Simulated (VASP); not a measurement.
# HfS2 in VASP: single point with PBE+D3(BJ)

Aim: the single point of HfS2 with PBE+D3(BJ).

Everything below comes from runs of VASP 6.6.1. Logs are shortened: lines on timing, memory, paths and dates and some standing lists are left out, and cuts for length are marked.

**1. The cell of the first run**

The cell holds a slab with vacuum, 3 atoms: a = 3.633 Å, b = 3.633 Å, c = 23.980 Å, α = 90.00°, β = 90.00°, γ = 120.00°.

**2. Single point, PBE+D3(BJ)**

INCAR reads:

```
SYSTEM = HfS2
PREC     = Accurate       ! precision mode
ENCUT    = 400            ! plane-wave cutoff, eV
EDIFF    = 1E-6           ! SCF threshold, eV
ISMEAR   = 0              ! smearing method
SIGMA    = 0.04           ! smearing width, eV
LREAL    = .False.        ! projectors in reciprocal space
LASPH    = .True.         ! aspherical terms in the spheres
NELM     = 120            ! most SCF steps
ALGO     = Normal         ! electronic algorithm
ISIF     = 2              ! what is computed and relaxed
LWAVE    = .False.        ! write WAVECAR
LCHARG   = .False.        ! write CHGCAR
LDIPOL   = .True.       
IDIPOL   = 3            
DIPOL    = 0.5 0.5 0.377
GGA      = PE             ! functional
IVDW     = 12             ! dispersion correction
NBANDS   = 18             ! bands
GGA_COMPAT= .False.      
NELMDL   = -8
```

KPOINTS reads:

```
Automatic mesh
0
Gamma
  12 12 1
  0 0 0
```

POSCAR reads:

```
HfS2
1.0
    3.6331510434      0.0000000000      0.0000000000
   -1.8165755217      3.1464010994      0.0000000000
    0.0000000000      0.0000000000     23.9800000000
S Hf
2 1
Direct
    0.3333333333      0.6666666667      0.3161843658
    0.6666666667      0.3333333333      0.4368149754
    0.0000000000      0.0000000000      0.3765754913
```

Potentials or basis: VASP PAW PBE potentials, release 64 (S, Hf_pv).

On the command line:

```sh
cat potpaw_PBE.64/S/POTCAR potpaw_PBE.64/Hf_pv/POTCAR > POTCAR
mpirun -np 1 vasp_std > vasp.out
```

OUTCAR:

```text
SYSTEM = HfS2
   PREC = Accurate
   ENCUT = 400
   EDIFF = 1E-6
   ISMEAR = 0
   LREAL = .False.
   LASPH = .True.
   NELM = 120
   ISIF = 2
   GGA = PE
   IVDW = 12
   NELMDL = -8
 IVDW          = 12

 ion  position               nearest neighbor table
   1  0.333  0.667  0.316-   3 2.55   3 2.55   3 2.55
   2  0.667  0.333  0.437-   3 2.55   3 2.55   3 2.55
   3  0.000  0.000  0.377-   2 2.55   2 2.55   2 2.55   1 2.55   1 2.55   1 2.55

  LATTYP: Found a hexagonal cell.
 ALAT       =     3.6331510434
 C/A-ratio  =     6.6003311488

  Lattice vectors:

 A1 = (   3.6331510434,   0.0000000000,   0.0000000000)
 A2 = (  -1.8165755217,   3.1464010994,   0.0000000000)
 A3 = (   0.0000000000,   0.0000000000,  23.9800000000)

Analysis of symmetry for initial positions (statically):
=====================================================================
 Subroutine PRICEL returns:
 Original cell was already a primitive cell.

 Routine SETGRP: Setting up the symmetry group for a
 hexagonal supercell.

 Subroutine GETGRP returns: Found  6 space group operations
 (whereof  6 operations were pure point group operations)
 out of a pool of 24 trial point group operations.

The static configuration has the point symmetry C_3v.

Analysis of symmetry for dynamics (positions and initial velocities):
=====================================================================
 Subroutine PRICEL returns:
 Original cell was already a primitive cell.

 Routine SETGRP: Setting up the symmetry group for a
 hexagonal supercell.

 Subroutine GETGRP returns: Found  6 space group operations
 (whereof  6 operations were pure point group operations)
 out of a pool of 24 trial point group operations.

The dynamic configuration has the point symmetry C_3v.

 Subroutine INISYM returns: Found  6 space group operations
 (whereof  6 operations are pure point group operations),
 and found     1 'primitive' translations

----------------------------------------------------------------------------------------

                                     Primitive cell

  volume of cell :     274.1238

  direct lattice vectors                    reciprocal lattice vectors
     3.633151043  0.000000000  0.000000000     0.275243167  0.158911717  0.000000000
    -1.816575522  3.146401099  0.000000000     0.000000000  0.317823433  0.000000000
     0.000000000  0.000000000 23.980000000     0.000000000  0.000000000  0.041701418

  length of vectors
     3.633151043  3.633151043 23.980000000     0.317823433  0.317823433  0.041701418

  position of ions in fractional coordinates (direct lattice)
     0.333333333  0.666666667  0.316184366
     0.666666667  0.333333333  0.436814975
     0.000000000  0.000000000  0.376575491

  ion indices of the primitive-cell ions
   primitive index   ion index
                 1           1
                 2           2
                 3           3

----------------------------------------------------------------------------------------

 KPOINTS: Automatic mesh

Automatic generation of k-mesh.
 Grid dimensions read from file:
 generate k-points for:   12   12    1

 Generating k-lattice:

  Cartesian coordinates                     Fractional coordinates (reciprocal lattice)
     0.022936931  0.013242643  0.000000000     0.083333333  0.000000000  0.000000000
     0.000000000  0.026485286  0.000000000     0.000000000  0.083333333  0.000000000
     0.000000000  0.000000000  0.041701418     0.000000000  0.000000000  1.000000000

  Length of vectors
     0.026485286  0.026485286  0.041701418

  Shift w.r.t. Gamma in fractional coordinates (k-lattice)
     0.000000000  0.000000000  0.000000000

 Subroutine IBZKPT returns following result:
 ===========================================

 Found     19 irreducible k-points:

 Following reciprocal coordinates:
            Coordinates               Weight
  0.000000  0.000000  0.000000      1.000000
  0.083333  0.000000  0.000000      6.000000
  0.166667  0.000000  0.000000      6.000000
  0.250000  0.000000  0.000000      6.000000
  0.333333 -0.000000  0.000000      6.000000
  0.416667  0.000000  0.000000      6.000000
[... 11 lines left out ...]
  0.333333  0.250000  0.000000     12.000000
  0.333333  0.333333  0.000000      2.000000
   k-points           NKPTS =     19   k-points in BZ     NKDIM =     19   number of bands    NBANDS=     18
   number of dos      NEDOS =    301   number of ions     NIONS =      3
   total plane-waves  NPLWV =  92160
   dimension x,y,z NGX =    24 NGY =   24 NGZ =  160
   dimension x,y,z NGXF=    48 NGYF=   48 NGZF=  320
   ions per type =               2   1
   NGX,Y,Z   is equivalent  to a cutoff of  10.98, 10.98, 11.09 a.u.
   NGXF,Y,Z  is equivalent  to a cutoff of  21.96, 21.96, 22.18 a.u.
 SYSTEM =  HfS2
   PREC   = accura    normal or accurate (medium, high low for compatibility)
   ISTART =      0    job   : 0-new  1-cont  2-samecut
   ICHARG =      2    charge: 1-file 2-atom 10-const
   ISPIN  =      1    spin polarized calculation?
   LNONCOLLINEAR =      F non collinear calculations
   LSORBIT =      F    spin-orbit coupling
   LASPH  =      T    aspherical Exc in radial PAW
   ENCUT  =  400.0 eV  29.40 Ry    5.42 a.u.   5.92  5.92 39.11*2*pi/ulx,y,z
   NELM   =    120;   NELMIN=  2; NELMDL= -8     # of ELM steps
   EDIFF  = 0.1E-05   stopping-criterion for ELM
   LREAL  =      F    real-space projection
   EDIFFG = 0.1E-04   stopping-criterion for IOM
   NSW    =      0    number of steps for IOM
   IBRION =     -1    ionic relax: 0-MD 1-quasi-New 2-CG
   NFREE  =      0    steps in history (QN), initial steepest desc. (CG)
   ISIF   =      2    stress and relaxation
   ISYM   =      2    0-nonsym 1-usesym 2-fastsym
   POTIM  = 0.5000    time-step for ionic-motion
   TEBEG  =    0.0;   TEEND  =   0.0 temperature during run
   PSTRESS=    0.0 pullay stress
   NELECT =      22.0000    total number of electrons
   NUPDOWN=      -1.0000    fix difference up-down
   EMIN   =  10.00;   EMAX   =-10.00  energy-range for DOS
   EFERMI =   0.00;   METHOD = LEGACY
   ISMEAR =     0;   SIGMA  =   0.04  broadening in eV -4-tet -1-fermi 0-gaus
   EFERMI_NEDOS =   21; number of points for ismear=-14 and -15
   IALGO  =     38    algorithm
   IMIX   =      4    mixing-type and parameters
     AMIX     =   0.40;   BMIX     =  1.00
     AMIX_MAG =   1.60;   BMIX_MAG =  1.00
  volume/ion in A,a.u.               =      91.37       616.63
  Fermi-wavevector in a.u.,A,eV,Ry     =   0.706155  1.334440  6.784615  0.498655
  Thomas-Fermi vector in A             =   1.791860
   LORBIT       =      0    0 simple, 1 ext, 2 COOP (PROOUT), +10 PAW based schemes
   GGA     = PE    functional components
   LHFCALC =     F    Hartree Fock is set to
   AEXX    =    0.0000 exact exchange contribution
   IVDW    =    12    specifies the selected vdW correction
   LEPSILON=     F    determine dielectric tensor
   LRPA    =     F    only Hartree local field effects (RPA)
 non-spin polarized calculation
 Gauss-broadening in eV      SIGMA  =   0.04
  energy-cutoff  :      400.00
  volume of cell :      274.12
 maximum number of plane-waves:      5009
 NGX is ok and might be reduce to    24
   NGX = 11   NGY = 11   NGZ = 79

 number of electron      22.0000008 magnetization

 dipolmoment           0.000000      0.000000     -0.000758 electrons x Angstroem

 Free energy of the ion-electron system (eV)
  ---------------------------------------------------
  ext. energy  EPLUGINS =         0.00000000
  ---------------------------------------------------
  free energy    TOTEN  =       -22.92195850 eV

  energy without entropy =      -22.92195850  energy(sigma->0) =      -22.92195850

 E-fermi :  -3.8503     XC(G=0):  -2.7687

 val. band max:       -4.0478711379   @ k =   0.0000   0.0000   0.0000
 cond. band min:      -2.7642470149   @ k =   0.5000   0.0000   0.0000
 fundamental gap:      1.2836241230
 Fermi energy:        -3.8503066066

 k-point     1 :       0.0000    0.0000    0.0000
  band No.  band energies     occupation
      1     -34.6992      2.00000
      2     -34.5877      2.00000
      3     -34.5877      2.00000
      4     -16.8554      2.00000
      5     -15.4613      2.00000
      6      -8.0984      2.00000
[... 10 lines left out ...]
     17       1.7002      0.00000
     18       1.9393      0.00000

 k-point     2 :       0.0833    0.0000    0.0000
  band No.  band energies     occupation
      1     -34.6967      2.00000
      2     -34.6006      2.00000
      3     -34.5906      2.00000
      4     -16.7754      2.00000
      5     -15.4668      2.00000
      6      -8.0102      2.00000
[... 10 lines left out ...]
     17       1.6550      0.00000
     18       2.1066      0.00000

 k-point     3 :       0.1667    0.0000    0.0000
  band No.  band energies     occupation
      1     -34.6900      2.00000
      2     -34.6357      2.00000
      3     -34.5985      2.00000
      4     -16.5505      2.00000
      5     -15.4807      2.00000
      6      -7.7747      2.00000
[... 10 lines left out ...]
     17       2.1057      0.00000
     18       2.5089      0.00000

 k-point     4 :       0.2500    0.0000    0.0000
  band No.  band energies     occupation
      1     -34.6853      2.00000
      2     -34.6785      2.00000
      3     -34.6093      2.00000
      4     -16.2293      2.00000
      5     -15.4922      2.00000
      6      -7.6317      2.00000
[... 270 lines left out ...]
      4     -15.5200      2.00000
      5     -15.4872      2.00000
      6      -7.9919      2.00000
[... 10 lines left out ...]
     17       3.8447      0.00000
     18       4.0335      0.00000

 k-point    18 :       0.3333    0.2500    0.0000
  band No.  band energies     occupation
      1     -34.7420      2.00000
      2     -34.6873      2.00000
      3     -34.6586      2.00000
      4     -15.4927      2.00000
      5     -15.3664      2.00000
      6      -8.0718      2.00000
[... 10 lines left out ...]
     17       3.8315      0.00000
     18       4.2643      0.00000

 k-point    19 :       0.3333    0.3333    0.0000
  band No.  band energies     occupation
      1     -34.7186      2.00000
      2     -34.7184      2.00000
      3     -34.6575      2.00000
      4     -15.4103      2.00000
      5     -15.3963      2.00000
      6      -7.7601      2.00000
[... 10 lines left out ...]
     17       3.9323      0.00000
     18       5.1048      0.00000

------------------------ aborting loop because EDIFF is reached ----------------------------------------

 vacuum level on the upper side and lower side of the slab       (xc-potential included)        -0.020        -0.008

 Edisp (eV)   -0.68067

 E8    (eV) :    -0.3124

  FORCE on cell =-STRESS in cart. coord.  units (eV):
  Direction    XX          YY          ZZ          XY          YZ          ZX
  --------------------------------------------------------------------------------------
  -------------------------------------------------------------------------------------
  Total      -0.50285    -0.50285    -0.12850    -0.00000    -0.00000     0.00000
  in kB      -2.93902    -2.93902    -0.75102    -0.00000    -0.00000     0.00000
  external pressure =       -2.21 kB  Pullay stress =        0.00 kB

 VOLUME and BASIS-vectors are now :
 -----------------------------------------------------------------------------
  energy-cutoff  :      400.00
  volume of cell :      274.12
      direct lattice vectors                 reciprocal lattice vectors
     3.633151043  0.000000000  0.000000000     0.275243167  0.158911717  0.000000000
    -1.816575522  3.146401099  0.000000000     0.000000000  0.317823433  0.000000000
     0.000000000  0.000000000 23.980000000     0.000000000  0.000000000  0.041701418

 POSITION                                       TOTAL-FORCE (eV/Angst)
 -----------------------------------------------------------------------------------
     -0.00000      2.09760      7.58210         0.000000      0.000000      0.050586
      1.81658      1.04880     10.47482        -0.000000      0.000000     -0.018681
      0.00000      0.00000      9.03028        -0.000000     -0.000000     -0.031905
 -----------------------------------------------------------------------------------
    total drift:                               -0.000000      0.000000      0.000013

  FREE ENERGIE OF THE ION-ELECTRON SYSTEM (eV)
  ---------------------------------------------------
  free  energy   TOTEN  =       -23.6026279556 eV

  energy  without entropy=      -23.6026279556  energy(sigma->0) =      -23.60262796

 vacuum level on the upper side and lower side of the slab         2.258         2.273
```

Run time: 2.2 min. Hardware: 1 thread of Intel Xeon 8481C, shared host; peak memory 0.3 GiB.

What came out:

| Property | Result |
| --- | --- |
| Free energy | -23.6026 eV |
| Largest force | 0.051 eV/Å |
| Band gap on the k mesh | 1.28 eV (least direct gap 2.08 eV) |
| Dispersion energy per atom | -0.227 eV |

Forces in eV/Å, atoms in the order of the input:
```
S    0.000  0.000  0.051
S    0.000  0.000 -0.019
Hf   0.000  0.000 -0.032
```

Levels at points of the mesh, in eV from the valence-band top:
| k point | band 7 | band 8 | band 9 | band 10 | band 11 | band 12 | band 13 | band 14 | band 15 | band 16 |
| --- | --- | --- | --- | --- | --- | --- | --- | --- | --- | --- |
| (0.00, 0.00, 0.00) | -2.60 | -2.60 | -0.88 | 0.00 | 0.00 | 2.08 | 2.08 | 2.82 | 5.35 | 5.75 |
| (0.50, 0.00, 0.00) | -2.99 | -2.39 | -2.27 | -1.28 | -1.04 | 1.28 | 4.14 | 4.21 | 6.28 | 6.32 |

Caveat: spin-orbit coupling is left out, which moves the levels of the heavy elements.
